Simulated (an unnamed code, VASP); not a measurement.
Two plane-wave programs on MgSi2N2

```xyz
5
Lattice="1.6730 -4.0631 0.0000 1.6730 4.0631 0.0000 0.0000 0.0000 5.4281" Properties=species:S:1:pos:R:3 pbc="T T T"
Mg    1.6730    0.0000    2.7140
Si    1.6730    2.8447    0.0000
Si    1.6730   -2.8447    0.0000
N     0.0000    0.0000    1.3035
N     0.0000    0.0000    4.1245
```

Alike in both runs: functional PBE; k mesh 12 × 12 × 8; occupations gaussian, width 0.1 eV; no spin polarisation.

The unnamed code relaxed the structure, and its values are those at the end. VASP's run is a single point on that final structure, the one shown.

```csv
,VASP,unnamed code
version,VASP 6.6.1,unnamed code
potentials or method,"VASP PAW PBE potentials, release 64 (Mg, Si, N)","scalar-relativistic, plane waves, PAW"
plane-wave cutoff (eV),520,420
valence electrons in the cell,20,28
```

```tsv
	VASP	unnamed code	unnamed code less VASP
gap on the k mesh at the Fermi level (eV)	none	none	-
pressure (GPa)	-0.2	0.0	+0.17
rms of the force components (eV/Å)	0.008	0.003	-0.0057
```

A gap of «none» marks a metal or a gap that the smearing closes. With one functional, cell and mesh, what is left measures potentials, basis and numerics. VASP's potentials hold 20 valence electrons a cell and the unnamed code's 28, so a difference there can come from the potentials and not from the codes.

Time and hardware:

|  | unnamed code | VASP |
| --- | --- | --- |
| wall time | 142 s | not given |
| run on | 1 thread | 1 core |
| processor | AMD EPYC (Zen 3) | Intel Xeon Platinum 8259CL (Skylake/Cascade Lake) |
| launch command | `dft run input.yaml --threads 1 --pin off --max-ram 2560MiB --backend cpu --events-out ev --progress --plain --runs-dir out` | `mpirun -np 1 vasp_std > vasp.out` |

Each time is that of a single run on a host shared with other jobs, which can slow it. The unnamed code's time covers its whole relaxation, of 5 steps. The unnamed code was a development build.
